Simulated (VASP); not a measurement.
# InAs in VASP: further runs

Runs on InAs. Level: PBE+D3(BJ). Tasks: single point.

Everything below comes from runs of VASP 6.6.1. Logs are shortened: lines on timing, memory, paths and dates and some standing lists are left out, and cuts for length are marked.

## Step 1: The cell of the first run

The cell holds a slab with vacuum, 2 atoms: a = 4.335 Å, b = 4.335 Å, c = 17.670 Å, α = 90.00°, β = 90.00°, γ = 120.00°.

## Step 2: Single point, PBE+D3(BJ)

Contents of INCAR:

```
SYSTEM = InAs
PREC     = Accurate       ! precision mode
ENCUT    = 400            ! plane-wave cutoff, eV
EDIFF    = 1E-6           ! SCF threshold, eV
ISMEAR   = 0              ! smearing method
SIGMA    = 0.05           ! smearing width, eV
LREAL    = .False.        ! projectors in reciprocal space
LASPH    = .True.         ! aspherical terms in the spheres
NELM     = 120            ! most SCF steps
ALGO     = Normal         ! electronic algorithm
ISIF     = 2              ! what is computed and relaxed
LWAVE    = .False.        ! write WAVECAR
LCHARG   = .True.         ! write CHGCAR
LDIPOL   = .True.       
IDIPOL   = 3            
DIPOL    = 0.5 0.5 0.245
GGA      = PE             ! functional
IVDW     = 12             ! dispersion correction
LELF     = .True.         ! ELF
LVHAR    = .True.       
LVACPOTAV= .True.       
NBANDS   = 16             ! bands
GGA_COMPAT= .False.      
NELMDL   = -8
```

Contents of KPOINTS:

```
Automatic mesh
0
Gamma
  6 6 1
  0 0 0
```

Contents of POSCAR:

```
InAs
1.0
    4.3353547912      0.0000000000      0.0000000000
   -2.1676773956      3.7545273836      0.0000000000
    0.0000000000      0.0000000000     17.6695326066
In As
1 1
Direct
    0.3333333333      0.6666666667      0.2642702957
    0.6666666667      0.3333333333      0.2263783706
```

Potentials or basis: VASP PAW PBE potentials, release 64 (In_d, As).

Launch:

```console
$ cat potpaw_PBE.64/In_d/POTCAR potpaw_PBE.64/As/POTCAR > POTCAR
$ mpirun -np 1 vasp_std > vasp.out
```

OUTCAR:

```text
SYSTEM = InAs
   PREC = Accurate
   ENCUT = 400
   EDIFF = 1E-6
   ISMEAR = 0
   LREAL = .False.
   LASPH = .True.
   NELM = 120
   ISIF = 2
   GGA = PE
   IVDW = 12
   NELMDL = -8
 IVDW          = 12

 ion  position               nearest neighbor table
   1  0.333  0.667  0.264-   2 2.59   2 2.59   2 2.59
   2  0.667  0.333  0.226-   1 2.59   1 2.59   1 2.59

  LATTYP: Found a hexagonal cell.
 ALAT       =     4.3353547912
 C/A-ratio  =     4.0756831811

  Lattice vectors:

 A1 = (   4.3353547912,   0.0000000000,   0.0000000000)
 A2 = (  -2.1676773956,   3.7545273836,   0.0000000000)
 A3 = (   0.0000000000,   0.0000000000,  17.6695326066)

Analysis of symmetry for initial positions (statically):
=====================================================================
 Subroutine PRICEL returns:
 Original cell was already a primitive cell.

 Routine SETGRP: Setting up the symmetry group for a
 hexagonal supercell.

 Subroutine GETGRP returns: Found  6 space group operations
 (whereof  6 operations were pure point group operations)
 out of a pool of 24 trial point group operations.

The static configuration has the point symmetry C_3v.

Analysis of symmetry for dynamics (positions and initial velocities):
=====================================================================
 Subroutine PRICEL returns:
 Original cell was already a primitive cell.

 Routine SETGRP: Setting up the symmetry group for a
 hexagonal supercell.

 Subroutine GETGRP returns: Found  6 space group operations
 (whereof  6 operations were pure point group operations)
 out of a pool of 24 trial point group operations.

The dynamic configuration has the point symmetry C_3v.

 Subroutine INISYM returns: Found  6 space group operations
 (whereof  6 operations are pure point group operations),
 and found     1 'primitive' translations

----------------------------------------------------------------------------------------

                                     Primitive cell

  volume of cell :     287.6107

  direct lattice vectors                    reciprocal lattice vectors
     4.335354791  0.000000000  0.000000000     0.230661629  0.133172554  0.000000000
    -2.167677396  3.754527384  0.000000000     0.000000000  0.266345108  0.000000000
     0.000000000  0.000000000 17.669532607     0.000000000  0.000000000  0.056594593

  length of vectors
[... 65 lines left out ...]
   LREAL  =      F    real-space projection
   EDIFFG = 0.1E-04   stopping-criterion for IOM
   NSW    =      0    number of steps for IOM
   IBRION =     -1    ionic relax: 0-MD 1-quasi-New 2-CG
   NFREE  =      0    steps in history (QN), initial steepest desc. (CG)
   ISIF   =      2    stress and relaxation
   ISYM   =      2    0-nonsym 1-usesym 2-fastsym
   POTIM  = 0.5000    time-step for ionic-motion
   TEBEG  =    0.0;   TEEND  =   0.0 temperature during run
   PSTRESS=    0.0 pullay stress
   NELECT =      18.0000    total number of electrons
   NUPDOWN=      -1.0000    fix difference up-down
   EMIN   =  10.00;   EMAX   =-10.00  energy-range for DOS
   EFERMI =   0.00;   METHOD = LEGACY
   ISMEAR =     0;   SIGMA  =   0.05  broadening in eV -4-tet -1-fermi 0-gaus
   EFERMI_NEDOS =   21; number of points for ismear=-14 and -15
   IALGO  =     38    algorithm
   IMIX   =      4    mixing-type and parameters
     AMIX     =   0.40;   BMIX     =  1.00
     AMIX_MAG =   1.60;   BMIX_MAG =  1.00
  volume/ion in A,a.u.               =     143.81       970.45
  Fermi-wavevector in a.u.,A,eV,Ry     =   0.649976  1.228277  5.748037  0.422469
  Thomas-Fermi vector in A             =   1.719106
   LORBIT       =      0    0 simple, 1 ext, 2 COOP (PROOUT), +10 PAW based schemes
   GGA     = PE    functional components
   LHFCALC =     F    Hartree Fock is set to
   AEXX    =    0.0000 exact exchange contribution
   IVDW    =    12    specifies the selected vdW correction
   LEPSILON=     F    determine dielectric tensor
   LRPA    =     F    only Hartree local field effects (RPA)
 non-spin polarized calculation
 Gauss-broadening in eV      SIGMA  =   0.05
  energy-cutoff  :      400.00
  volume of cell :      287.61
 maximum number of plane-waves:      5247
   NGX = 15   NGY = 15   NGZ = 57

 number of electron      17.9999997 magnetization

 dipolmoment           0.000000      0.000000     -0.085595 electrons x Angstroem

 Free energy of the ion-electron system (eV)
  ---------------------------------------------------
  ext. energy  EPLUGINS =         0.00000000
  ---------------------------------------------------
  free energy    TOTEN  =        -6.90364293 eV

  energy without entropy =       -6.90364293  energy(sigma->0) =       -6.90364293

 E-fermi :  -3.0108     XC(G=0):  -2.4848

 val. band max:       -3.2582411843   @ k =   0.0000   0.0000   0.0000
 cond. band min:      -2.4113608444   @ k =   0.0000   0.0000   0.0000
 fundamental gap:      0.8468803399
 Fermi energy:        -3.0107615908

 k-point     1 :       0.0000    0.0000    0.0000
  band No.  band energies     occupation
      1     -17.3476      2.00000
      2     -17.2329      2.00000
      3     -17.2329      2.00000
      4     -17.1469      2.00000
      5     -17.1469      2.00000
      6     -13.6578      2.00000
[... 110 lines left out ...]
      3     -17.2264      2.00000
      4     -17.1577      2.00000
      5     -17.1135      2.00000
      6     -12.3976      2.00000
[... 8 lines left out ...]
     15       4.1137      0.00000
     16       4.3098      0.00000

------------------------ aborting loop because EDIFF is reached ----------------------------------------

 Edisp (eV)   -0.26714

 E8    (eV) :    -0.1314

  FORCE on cell =-STRESS in cart. coord.  units (eV):
  Direction    XX          YY          ZZ          XY          YZ          ZX
  --------------------------------------------------------------------------------------
  -------------------------------------------------------------------------------------
  Total       0.02134     0.02134    -0.01216     0.00000    -0.00000     0.00000
  in kB       0.11889     0.11889    -0.06773     0.00000    -0.00000     0.00000
  external pressure =        0.06 kB  Pullay stress =        0.00 kB

 VOLUME and BASIS-vectors are now :
 -----------------------------------------------------------------------------
  energy-cutoff  :      400.00
  volume of cell :      287.61
      direct lattice vectors                 reciprocal lattice vectors
     4.335354791  0.000000000  0.000000000     0.230661629  0.133172554  0.000000000
    -2.167677396  3.754527384  0.000000000     0.000000000  0.266345108  0.000000000
     0.000000000  0.000000000 17.669532607     0.000000000  0.000000000  0.056594593

 POSITION                                       TOTAL-FORCE (eV/Angst)
 -----------------------------------------------------------------------------------
     -0.00000      2.50302      4.66953        -0.000000     -0.000000      0.014813
      2.16768      1.25151      4.00000         0.000000      0.000000     -0.014813
 -----------------------------------------------------------------------------------
    total drift:                               -0.000001      0.000000      0.000061

  FREE ENERGIE OF THE ION-ELECTRON SYSTEM (eV)
  ---------------------------------------------------
  free  energy   TOTEN  =        -7.1707808681 eV

  energy  without entropy=       -7.1707808681  energy(sigma->0) =       -7.17078087

 vacuum level on the upper side and lower side of the slab         1.254         2.205
```

OSZICAR:

```text
N       E                     dE             d eps       ncg     rms          rms(c)
DAV:   1     0.985813577998E+02    0.98581E+02   -0.60497E+03   248   0.655E+02
DAV:   2     0.108613888790E+01   -0.97495E+02   -0.95133E+02   272   0.195E+02
DAV:   3    -0.711213891680E+01   -0.81983E+01   -0.81517E+01   288   0.671E+01
[... 16 lines left out ...]
DAV:  20    -0.690357414574E+01   -0.71004E-04   -0.49293E-06   208   0.664E-03    0.270E-03
DAV:  21    -0.690362229863E+01   -0.48153E-04   -0.42613E-06   208   0.542E-03    0.920E-04
DAV:  22    -0.690363556497E+01   -0.13266E-04   -0.68185E-07   224   0.309E-03    0.775E-04
DAV:  23    -0.690364229187E+01   -0.67269E-05   -0.42310E-07   208   0.209E-03    0.331E-04
DAV:  24    -0.690364292779E+01   -0.63592E-06   -0.96988E-09   216   0.577E-04
   1 F= -.71707809E+01 E0= -.71707809E+01  d E =-.359405E-13
```

stdout:

```text
POSCAR found type information on POSCAR InAs
 POSCAR found :  2 types and       2 ions
 scaLAPACK will be used
 LDA part: xc-table for (Slater+PW92), standard interpolation
 POSCAR, INCAR and KPOINTS ok, starting setup
 FFT: planning ... GRIDC
 FFT: planning ... GRID_SOFT
 FFT: planning ... GRID
 WAVECAR not read
 entering main loop
 -----------------------------------------------------------------------------
|                                                                             |
|           W    W    AA    RRRRR   N    N  II  N    N   GGGG   !!!           |
|           W    W   A  A   R    R  NN   N  II  NN   N  G    G  !!!           |
|           W    W  A    A  R    R  N N  N  II  N N  N  G       !!!           |
|           W WW W  AAAAAA  RRRRR   N  N N  II  N  N N  G  GGG   !            |
|           WW  WW  A    A  R   R   N   NN  II  N   NN  G    G                |
|           W    W  A    A  R    R  N    N  II  N    N   GGGG   !!!           |
|                                                                             |
|     Did not find any points to average over, which means that no vacuum     |
|     field-free region was found. Please increase the size of  your cell     |
|     in the dimension of the dipole correction to obtain accurate            |
|     workfunction values.                                                    |
|                                                                             |
 -----------------------------------------------------------------------------
```

Wall time 81 s (1 thread of Intel Xeon Platinum 8259CL at 2.50GHz (Skylake/Cascade Lake), shared host); peak memory 0.28 GiB.

Results:

```
Free energy                : -7.1708 eV
Largest force              : 0.015 eV/Å
Band gap on the k mesh     : 0.85 eV, direct
Dispersion energy per atom : -0.134 eV
```

Forces in eV/Å, atoms in the order of the input:
```
In   0.000  0.000  0.015
As   0.000  0.000 -0.015
```

Caveat: spin-orbit coupling is left out, which moves the levels of the heavy elements.

## Step 3: Single point, PBE+D3(BJ)

This run uses another cell than the first one, of 153.32 Å³/atom, 1.066 times its volume.

Contents of INCAR:

```
SYSTEM = InAs
PREC = Accurate
ENCUT = 400
EDIFF = 1E-6
ISMEAR = 0
SIGMA = 0.05
LREAL = .False.
LASPH = .True.
NELM = 120
ALGO = Normal
ISIF = 2
LWAVE = .False.
LCHARG = .False.
LDIPOL = .True.
IDIPOL = 3
DIPOL = 0.5 0.5 0.257
GGA = PE
IVDW = 12
NBANDS = 16
GGA_COMPAT = .False.
NELMDL = -8
```

Contents of KPOINTS:

```
regular mesh
0
Gamma
  6 6 1
  0 0 0
```

Contents of POSCAR:

```
InAs
1.0
    4.3353545871      0.0000000000      0.0000000000
   -2.1676772936      3.7545272069      0.0000000000
    0.0000000000      0.0000000000     18.8390631830
In As
1 1
Direct
    0.3333333333      0.6666666667      0.2744049182
    0.6666666667      0.3333333333      0.2388653807
```

Potentials or basis: VASP PAW PBE potentials, release 64 (In_d, As).

Launch:

```console
$ cat potpaw_PBE.64/In_d/POTCAR potpaw_PBE.64/As/POTCAR > POTCAR
$ mpirun -np 1 vasp_std > vasp.out
```

OUTCAR:

```text
SYSTEM = InAs
   PREC = Accurate
   ENCUT = 400
   EDIFF = 1E-6
   ISMEAR = 0
   LREAL = .False.
   LASPH = .True.
   NELM = 120
   ISIF = 2
   GGA = PE
   IVDW = 12
   NELMDL = -8
 IVDW          = 12

 ion  position               nearest neighbor table
   1  0.333  0.667  0.274-   2 2.59   2 2.59   2 2.59
   2  0.667  0.333  0.239-   1 2.59   1 2.59   1 2.59

  LATTYP: Found a hexagonal cell.
 ALAT       =     4.3353545871
 C/A-ratio  =     4.3454492140

  Lattice vectors:

 A1 = (   4.3353545871,   0.0000000000,   0.0000000000)
 A2 = (  -2.1676772936,   3.7545272069,   0.0000000000)
 A3 = (   0.0000000000,   0.0000000000,  18.8390631830)

Analysis of symmetry for initial positions (statically):
=====================================================================
 Subroutine PRICEL returns:
 Original cell was already a primitive cell.

 Routine SETGRP: Setting up the symmetry group for a
 hexagonal supercell.

 Subroutine GETGRP returns: Found  6 space group operations
 (whereof  6 operations were pure point group operations)
 out of a pool of 24 trial point group operations.

The static configuration has the point symmetry C_3v.

[... 148 lines left out ...]
 fundamental gap:      0.8468830688
 Fermi energy:        -3.1293539867

 k-point     1 :       0.0000    0.0000    0.0000
  band No.  band energies     occupation
      1     -17.4543      2.00000
      2     -17.3396      2.00000
      3     -17.3396      2.00000
      4     -17.2536      2.00000
      5     -17.2536      2.00000
      6     -13.7645      2.00000
[... 110 lines left out ...]
      3     -17.3331      2.00000
      4     -17.2643      2.00000
      5     -17.2202      2.00000
      6     -12.5042      2.00000
[... 8 lines left out ...]
     15       4.0082      0.00000
     16       4.2020      0.00000

------------------------ aborting loop because EDIFF is reached ----------------------------------------

 vacuum level on the upper side and lower side of the slab       (xc-potential included)        -0.637         0.260

 Edisp (eV)   -0.26697

 E8    (eV) :    -0.1314

  FORCE on cell =-STRESS in cart. coord.  units (eV):
  Direction    XX          YY          ZZ          XY          YZ          ZX
  --------------------------------------------------------------------------------------
  -------------------------------------------------------------------------------------
  Total       0.02206     0.02206    -0.00975    -0.00000     0.00000     0.00000
  in kB       0.11523     0.11523    -0.05094    -0.00000     0.00000     0.00000
  external pressure =        0.06 kB  Pullay stress =        0.00 kB

 VOLUME and BASIS-vectors are now :
 -----------------------------------------------------------------------------
  energy-cutoff  :      400.00
  volume of cell :      306.65
      direct lattice vectors                 reciprocal lattice vectors
     4.335354587  0.000000000  0.000000000     0.230661640  0.133172560  0.000000000
    -2.167677294  3.754527207  0.000000000     0.000000000  0.266345120  0.000000000
     0.000000000  0.000000000 18.839063183     0.000000000  0.000000000  0.053081196

 POSITION                                       TOTAL-FORCE (eV/Angst)
 -----------------------------------------------------------------------------------
     -0.00000      2.50302      5.16953         0.000000     -0.000000      0.014051
      2.16768      1.25151      4.50000        -0.000000      0.000000     -0.014051
 -----------------------------------------------------------------------------------
    total drift:                               -0.000000      0.000000     -0.000978

  FREE ENERGIE OF THE ION-ELECTRON SYSTEM (eV)
  ---------------------------------------------------
  free  energy   TOTEN  =        -7.1706672648 eV

  energy  without entropy=       -7.1706672648  energy(sigma->0) =       -7.17066726

 vacuum level on the upper side and lower side of the slab         1.117         1.993
```

stdout:

```text
POSCAR found type information on POSCAR InAs
 POSCAR found :  2 types and       2 ions
 scaLAPACK will be used
 LDA part: xc-table for (Slater+PW92), standard interpolation
 POSCAR, INCAR and KPOINTS ok, starting setup
 FFT: planning ... GRIDC
 FFT: planning ... GRID_SOFT
 FFT: planning ... GRID
 WAVECAR not read
 entering main loop
```

Wall time 77 s (1 thread of Intel Xeon 8259CL, shared host); peak memory 0.3 GiB.

Results:

| Item | Value |
| --- | --- |
| Free energy | -7.1707 eV |
| Largest force | 0.014 eV/Å |
| Band gap on the k mesh | 0.85 eV, direct |
| Dispersion energy per atom | -0.133 eV |

Forces in eV/Å, atoms in the order of the input:
```
In   0.000  0.000  0.014
As   0.000  0.000 -0.014
```

Caveat: spin-orbit coupling is left out, which moves the levels of the heavy elements.
